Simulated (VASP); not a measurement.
# AlGa5N6 (P4/mmm) in VASP: single point with PBE

Aim: the single point of AlGa5N6 with PBE.

All numbers are computed with VASP 6.6.1; they aren't measurements. Logs are shortened: lines on timing, memory, paths and dates and some standing lists are left out, and cuts for length are marked.

### Step 1. The cell of the first run

It takes space group P4/mmm (No. 123, tetragonal). Conventional cell: a = 3.422 Å, b = 3.422 Å, c = 14.520 Å, α = 90.00°, β = 90.00°, γ = 90.00°. Within 3.2 Å of Al (site symmetry 4/mmm) lie 6 N at 2.42 Å. Ga (site symmetry 4mm) has 6 N at 2.42 Å within 3.2 Å. Ga (site symmetry 4mm) has 6 N at 2.42 Å within 3.2 Å. Within 3.2 Å of Ga (site symmetry 4/mmm) lie 6 N at 2.42 Å. Within 3.2 Å of N (site symmetry 4mm) lie 5 Ga at 2.42 Å and 1 Al at 2.42 Å. N (site symmetry 4/mmm) has 4 Al at 2.42 Å and 2 Ga at 2.42 Å within 3.2 Å. Within 3.2 Å of N (site symmetry 4mm) lie 6 Ga at 2.42 Å. N (site symmetry 4/mmm) has 6 Ga at 2.42 Å within 3.2 Å.

### Step 2. Single point, PBE

The input, INCAR:

```
PREC = Accurate
ENCUT = 520
EDIFF = 1E-6
ISMEAR = 0
SIGMA = 0.1
LREAL = False
LASPH = True
NELM = 100
ALGO = Fast
ISIF = 2
LWAVE = False
LCHARG = False
GGA = PE
NBANDS = 61
```

The input, KPOINTS:

```
regular mesh
0
Gamma
  6 6 2
```

The input, POSCAR:

```
AlGa5N6
1.0
    3.4224354200      0.0000000000      0.0000000000
    0.0000000000      3.4224354200      0.0000000000
    0.0000000000      0.0000000000     14.5201637400
Al Ga N
1 5 6
Direct
    0.0000000000      0.0000000000      0.5000000000
    0.0000000000      0.0000000000      0.8333333300
    0.5000000000      0.5000000000      0.6666666700
    0.5000000000      0.5000000000      0.3333333300
    0.0000000000      0.0000000000      0.1666666700
    0.5000000000      0.5000000000      0.0000000000
    0.0000000000      0.0000000000      0.6666666700
    0.5000000000      0.5000000000      0.5000000000
    0.0000000000      0.0000000000      0.3333333300
    0.5000000000      0.5000000000      0.1666666700
    0.0000000000      0.0000000000      0.0000000000
    0.5000000000      0.5000000000      0.8333333300
```

Potentials or basis: VASP PAW PBE potentials, release 64 (Al, Ga_d, N).

Command:

```console
$ cat potpaw_PBE.64/Al/POTCAR potpaw_PBE.64/Ga_d/POTCAR potpaw_PBE.64/N/POTCAR > POTCAR
$ mpirun -np 1 vasp_std > vasp.out
```

OUTCAR:

```text
PREC = Accurate
   ENCUT = 520
   EDIFF = 1E-6
   ISMEAR = 0
   LREAL = False
   LASPH = True
   NELM = 100
   ISIF = 2
   GGA = PE

 ion  position               nearest neighbor table
   1  0.000  0.000  0.500-   8 2.42   8 2.42   8 2.42   8 2.42   9 2.42   7 2.42
   2  0.000  0.000  0.833-
   3  0.500  0.500  0.667-
   4  0.500  0.500  0.333-
   5  0.000  0.000  0.167-
   6  0.500  0.500  0.000-
   7  0.000  0.000  0.667-   1 2.42
   8  0.500  0.500  0.500-   1 2.42   1 2.42   1 2.42   1 2.42
   9  0.000  0.000  0.333-   1 2.42
  10  0.500  0.500  0.167-
  11  0.000  0.000  0.000-
  12  0.500  0.500  0.833-

  LATTYP: Found a simple tetragonal cell.
 ALAT       =     3.4224354200
 C/A-ratio  =     4.2426406807

  Lattice vectors:

 A1 = (   3.4224354200,   0.0000000000,   0.0000000000)
 A2 = (   0.0000000000,   3.4224354200,   0.0000000000)
 A3 = (   0.0000000000,   0.0000000000,  14.5201637400)

Analysis of symmetry for initial positions (statically):
=====================================================================
 Subroutine PRICEL returns:
 Original cell was already a primitive cell.

 Routine SETGRP: Setting up the symmetry group for a
 simple tetragonal supercell.

 Subroutine GETGRP returns: Found 16 space group operations
 (whereof 16 operations were pure point group operations)
 out of a pool of 16 trial point group operations.

The static configuration has the point symmetry D_4h.

Analysis of symmetry for dynamics (positions and initial velocities):
=====================================================================
 Subroutine PRICEL returns:
 Original cell was already a primitive cell.

 Routine SETGRP: Setting up the symmetry group for a
 simple tetragonal supercell.

 Subroutine GETGRP returns: Found 16 space group operations
 (whereof 16 operations were pure point group operations)
 out of a pool of 16 trial point group operations.

The dynamic configuration has the point symmetry D_4h.

 Subroutine INISYM returns: Found 16 space group operations
 (whereof 16 operations are pure point group operations),
 and found     1 'primitive' translations

----------------------------------------------------------------------------------------

                                     Primitive cell

  volume of cell :     170.0756

  direct lattice vectors                    reciprocal lattice vectors
     3.422435420  0.000000000  0.000000000     0.292189589  0.000000000  0.000000000
     0.000000000  3.422435420  0.000000000     0.000000000  0.292189589  0.000000000
     0.000000000  0.000000000 14.520163740     0.000000000  0.000000000  0.068869747

  length of vectors
     3.422435420  3.422435420 14.520163740     0.292189589  0.292189589  0.068869747

  position of ions in fractional coordinates (direct lattice)
     0.000000000  0.000000000  0.500000000
     0.000000000  0.000000000  0.833333330
     0.500000000  0.500000000  0.666666670
     0.500000000  0.500000000  0.333333330
     0.000000000  0.000000000  0.166666670
     0.500000000  0.500000000  0.000000000
     0.000000000  0.000000000  0.666666670
     0.500000000  0.500000000  0.500000000
     0.000000000  0.000000000  0.333333330
     0.500000000  0.500000000  0.166666670
     0.000000000  0.000000000  0.000000000
     0.500000000  0.500000000  0.833333330

  ion indices of the primitive-cell ions
   primitive index   ion index
                 1           1
                 2           2
                 3           3
                 4           4
                 5           5
                 6           6
                 7           7
                 8           8
                 9           9
                10          10
                11          11
                12          12

----------------------------------------------------------------------------------------

 KPOINTS: regular mesh

Automatic generation of k-mesh.
 Grid dimensions read from file:
 generate k-points for:    6    6    2

 Generating k-lattice:

  Cartesian coordinates                     Fractional coordinates (reciprocal lattice)
     0.048698265  0.000000000  0.000000000     0.166666667  0.000000000  0.000000000
     0.000000000  0.048698265  0.000000000     0.000000000  0.166666667  0.000000000
     0.000000000  0.000000000  0.034434873     0.000000000  0.000000000  0.500000000

  Length of vectors
     0.048698265  0.048698265  0.034434873

  Shift w.r.t. Gamma in fractional coordinates (k-lattice)
     0.000000000  0.000000000  0.000000000

 Subroutine IBZKPT returns following result:
 ===========================================

 Found     20 irreducible k-points:

 Following reciprocal coordinates:
            Coordinates               Weight
  0.000000  0.000000  0.000000      1.000000
  0.166667  0.000000  0.000000      4.000000
  0.333333  0.000000  0.000000      4.000000
  0.500000  0.000000  0.000000      2.000000
  0.166667  0.166667  0.000000      4.000000
  0.333333  0.166667  0.000000      8.000000
[... 12 lines left out ...]
  0.500000  0.333333  0.500000      4.000000
  0.500000  0.500000  0.500000      1.000000
   k-points           NKPTS =     20   k-points in BZ     NKDIM =     20   number of bands    NBANDS=     61
   number of dos      NEDOS =    301   number of ions     NIONS =     12
   total plane-waves  NPLWV =  84672
   dimension x,y,z NGX =    28 NGY =   28 NGZ =  108
   dimension x,y,z NGXF=    56 NGYF=   56 NGZF=  216
   ions per type =               1   5   6
   NGX,Y,Z   is equivalent  to a cutoff of  13.60, 13.60, 12.37 a.u.
   NGXF,Y,Z  is equivalent  to a cutoff of  27.20, 27.20, 24.73 a.u.
 SYSTEM =  unknown system
   PREC   = accura    normal or accurate (medium, high low for compatibility)
   ISTART =      0    job   : 0-new  1-cont  2-samecut
   ICHARG =      2    charge: 1-file 2-atom 10-const
   ISPIN  =      1    spin polarized calculation?
   LNONCOLLINEAR =      F non collinear calculations
   LSORBIT =      F    spin-orbit coupling
   LASPH  =      T    aspherical Exc in radial PAW
   ENCUT  =  520.0 eV  38.22 Ry    6.18 a.u.   6.36  6.36 27.00*2*pi/ulx,y,z
   NELM   =    100;   NELMIN=  2; NELMDL= -5     # of ELM steps
   EDIFF  = 0.1E-05   stopping-criterion for ELM
   LREAL  =      F    real-space projection
   EDIFFG = 0.1E-04   stopping-criterion for IOM
   NSW    =      0    number of steps for IOM
   IBRION =     -1    ionic relax: 0-MD 1-quasi-New 2-CG
   NFREE  =      0    steps in history (QN), initial steepest desc. (CG)
   ISIF   =      2    stress and relaxation
   ISYM   =      2    0-nonsym 1-usesym 2-fastsym
   POTIM  = 0.5000    time-step for ionic-motion
   TEBEG  =    0.0;   TEEND  =   0.0 temperature during run
   PSTRESS=    0.0 pullay stress
   NELECT =      98.0000    total number of electrons
   NUPDOWN=      -1.0000    fix difference up-down
   EMIN   =  10.00;   EMAX   =-10.00  energy-range for DOS
   EFERMI =   0.00;   METHOD = LEGACY
   ISMEAR =     0;   SIGMA  =   0.10  broadening in eV -4-tet -1-fermi 0-gaus
   EFERMI_NEDOS =   21; number of points for ismear=-14 and -15
   IALGO  =     68    algorithm
   IMIX   =      4    mixing-type and parameters
     AMIX     =   0.40;   BMIX     =  1.00
     AMIX_MAG =   1.60;   BMIX_MAG =  1.00
  volume/ion in A,a.u.               =      14.17        95.64
  Fermi-wavevector in a.u.,A,eV,Ry     =   1.362290  2.574354 25.250148  1.855834
  Thomas-Fermi vector in A             =   2.488792
   LORBIT       =      0    0 simple, 1 ext, 2 COOP (PROOUT), +10 PAW based schemes
   GGA     = PE    functional components
   LHFCALC =     F    Hartree Fock is set to
   AEXX    =    0.0000 exact exchange contribution
   IVDW    =     0    specifies the selected vdW correction
   LEPSILON=     F    determine dielectric tensor
   LRPA    =     F    only Hartree local field effects (RPA)
 non-spin polarized calculation
 RMM-DIIS sequential band-by-band and
 Gauss-broadening in eV      SIGMA  =   0.10
  energy-cutoff  :      520.00
  volume of cell :      170.08
 maximum number of plane-waves:      4624
 NGX is ok and might be reduce to    28

 number of electron      97.9999963 magnetization

 Free energy of the ion-electron system (eV)
  ---------------------------------------------------
  ext. energy  EPLUGINS =         0.00000000
  ---------------------------------------------------
  free energy    TOTEN  =       -61.92773573 eV

  energy without entropy =      -61.91019805  energy(sigma->0) =      -61.91896689

 E-fermi :   3.7435     XC(G=0): -10.7683

 val. band max:        3.7168085306   @ k =   0.3333   0.0000   0.5000
 cond. band min:       3.7447521585   @ k =   0.3333   0.0000   0.0000
 fundamental gap:      0.0279436279
 Fermi energy:         3.7434576016

 k-point     1 :       0.0000    0.0000    0.0000
  band No.  band energies     occupation
      1     -10.8284      2.00000
      2     -10.7377      2.00000
      3     -10.6260      2.00000
      4     -10.5054      2.00000
      5     -10.4862      2.00000
      6     -10.4770      2.00000
[... 53 lines left out ...]
     60      11.5256      0.00000
     61      12.0154      0.00000

 k-point     2 :       0.1667    0.0000    0.0000
  band No.  band energies     occupation
      1     -10.7777      2.00000
      2     -10.6853      2.00000
      3     -10.5834      2.00000
      4     -10.4722      2.00000
      5     -10.4695      2.00000
      6     -10.4638      2.00000
[... 53 lines left out ...]
     60      10.8630      0.00000
     61      11.8665      0.00000

 k-point     3 :       0.3333    0.0000    0.0000
  band No.  band energies     occupation
      1     -10.6608      2.00000
      2     -10.5739      2.00000
      3     -10.5189      2.00000
      4     -10.4622      2.00000
      5     -10.4546      2.00000
      6     -10.4529      2.00000
[... 1077 lines left out ...]
     60      10.9886      0.00000
     61      11.4153      0.00000

 k-point    20 :       0.5000    0.5000    0.5000
  band No.  band energies     occupation
      1     -10.8371      2.00000
      2     -10.8324      2.00000
      3     -10.7871      2.00000
      4     -10.7745      2.00000
      5     -10.7427      2.00000
      6     -10.4797      2.00000
[... 53 lines left out ...]
     60      11.4451      0.00000
     61      11.7332      0.00000

------------------------ aborting loop because EDIFF is reached ----------------------------------------

  FORCE on cell =-STRESS in cart. coord.  units (eV):
  Direction    XX          YY          ZZ          XY          YZ          ZX
  --------------------------------------------------------------------------------------
  -------------------------------------------------------------------------------------
  Total      -34.8268817    -34.8268817    -34.7346057      0.0000000      0.0000000      0.0000000
  in kB     -328.0825526   -328.0825526   -327.2132774      0.0000000      0.0000000      0.0000000
  external PRESSURE =    -327.7927942 kB  Pullay stress =       0.0000000 kB

 VOLUME and BASIS-vectors are now :
 -----------------------------------------------------------------------------
  energy-cutoff  :      520.00
  volume of cell :      170.08
      direct lattice vectors                 reciprocal lattice vectors
     3.422435420  0.000000000  0.000000000     0.292189589  0.000000000  0.000000000
     0.000000000  3.422435420  0.000000000     0.000000000  0.292189589  0.000000000
     0.000000000  0.000000000 14.520163740     0.000000000  0.000000000  0.068869747

 POSITION                                       TOTAL-FORCE (eV/Angst)
 -----------------------------------------------------------------------------------
      0.00000      0.00000      7.26008         0.000000     -0.000000      0.000000
      0.00000      0.00000     12.10014         0.000000     -0.000000     -0.030633
      1.71122      1.71122      9.68011        -0.000000      0.000000      0.014663
      1.71122      1.71122      4.84005         0.000000      0.000000     -0.014663
      0.00000      0.00000      2.42003         0.000000     -0.000000      0.030633
      1.71122      1.71122      0.00000         0.000000     -0.000000      0.000000
      0.00000      0.00000      9.68011        -0.000000     -0.000000     -0.415383
      1.71122      1.71122      7.26008         0.000000     -0.000000      0.000000
      0.00000      0.00000      4.84005         0.000000     -0.000000      0.415383
      1.71122      1.71122      2.42003         0.000000     -0.000000     -0.022179
      0.00000      0.00000      0.00000         0.000000     -0.000000      0.000000
      1.71122      1.71122     12.10014         0.000000     -0.000000      0.022179
 -----------------------------------------------------------------------------------
    total drift:                                0.000000      0.000000      0.000000

  FREE ENERGIE OF THE ION-ELECTRON SYSTEM (eV)
  ---------------------------------------------------
  free  energy   TOTEN  =       -61.9277357257 eV

  energy  without entropy=      -61.9101980483  energy(sigma->0) =      -61.91896689
```

It took 9.5 min on 1 thread of AMD EPYC 9755, shared host; peak memory 0.33 GiB.

What came out:

| Property | Result |
| --- | --- |
| Free energy | -61.9277 eV |
| Pressure | -32.8 GPa |
| Largest force | 0.415 eV/Å |
| Band gap on the k mesh | zero (bands 49 and 50 overlap by 1.47 eV) |

Forces in eV/Å, atoms in the order of the input:
```
Al   0.000  0.000  0.000
Ga   0.000  0.000 -0.031
Ga   0.000  0.000  0.015
Ga   0.000  0.000 -0.015
Ga   0.000  0.000  0.031
Ga   0.000  0.000  0.000
N    0.000  0.000 -0.415
N    0.000  0.000  0.000
N    0.000  0.000  0.415
N    0.000  0.000 -0.022
N    0.000  0.000  0.000
N    0.000  0.000  0.022
```

Stress tensor (GPa, compression positive):
```
-32.81   0.00   0.00
  0.00 -32.81   0.00
  0.00   0.00 -32.72
```

Levels at points of the mesh, in eV from the Fermi level:
```
           k point  band 47  band 48  band 49  band 50  band 51  band 52
(0.00, 0.00, 0.00)    -0.63    -0.63    -0.21    -0.21    -0.21     0.59
(0.50, 0.00, 0.00)    -0.16    -0.15    -0.15     3.57     3.58     3.58
(0.50, 0.50, 0.00)    -1.80    -1.80    -1.80    -1.43    -0.82     1.58
(0.00, 0.00, 0.50)    -0.34    -0.34    -0.32    -0.31    -0.31     0.73
(0.50, 0.00, 0.50)    -0.15    -0.13    -0.12     3.21     3.22     3.82
(0.50, 0.50, 0.50)    -2.06    -2.03    -2.03    -0.06    -0.05    -0.04
```

Caveat: the cell stands under tension.

The gap in the log of VASP goes by the Fermi energy; the results here count the filled bands.